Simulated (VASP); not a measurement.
## B: single point with PBE

Crystal: B.

```xyz
1
Lattice="1.7842 0.0157 0.0065 -0.8785 1.5215 0.0000 0.0139 0.0080 3.7397" Properties=species:S:1:pos:R:3 pbc="T T T"
B     0.0000    0.0000    0.0000
```

This cell differs from its parent crystal: strained.

```
Program                : VASP 6.6.1
Task                   : single point
Functional             : PBE
Potentials or basis    : VASP PAW PBE potentials, release 64 (B)
Cutoff                 : 500 eV
k mesh                 : 24 × 24 × 10
Occupations            : gaussian, width 0.1 eV
Spin                   : no spin polarisation
Dipole correction      : no
Further INCAR settings : ALGO = Normal; EDIFF = 1e-06; NBANDS = 8
```

| Quantity | Value |
| --- | --- |
| Pressure | -15.7 GPa |
| Band gap on the k mesh | zero (an odd number of electrons rules out a gap without spin polarisation) |

Stress tensor (GPa, compression positive):
```
-24.77  -1.45  -0.09
 -1.45 -23.10  -0.05
 -0.09  -0.05   0.78
```

Levels at points of the mesh, in eV from the Fermi level:
| k point | band 1 | band 2 | band 3 | band 4 | band 5 | band 6 | band 7 |
| --- | --- | --- | --- | --- | --- | --- | --- |
| (0.00, 0.00, 0.00) | -16.26 | -5.99 | 2.66 | 21.85 | 22.57 | 24.82 | 30.66 |
| (0.50, 0.00, 0.00) | -8.26 | 0.10 | 5.42 | 13.63 | 15.16 | 16.85 | 18.35 |
| (0.00, 0.50, 0.00) | -8.03 | 0.68 | 5.88 | 14.03 | 14.07 | 17.29 | 18.82 |
| (0.00, 0.00, 0.50) | -15.98 | -7.75 | 8.93 | 13.40 | 21.86 | 22.58 | 42.00 |
| (0.50, 0.00, 0.50) | -8.19 | 0.46 | 4.46 | 10.60 | 15.17 | 21.96 | 26.71 |
| (0.00, 0.50, 0.50) | -7.97 | 1.04 | 4.93 | 11.03 | 14.09 | 22.37 | 27.10 |

Run time: 2.4 min on 1 thread of Intel Xeon 8259CL, with other jobs on the host, peak memory 0.2 GiB.

Caveat: the cell differs from its parent crystal (strained); the stress differs along the axes, from -25 to 1 GPa; an odd number of electrons without spin polarisation forces a metal; a magnetic or distorted state may lie lower.
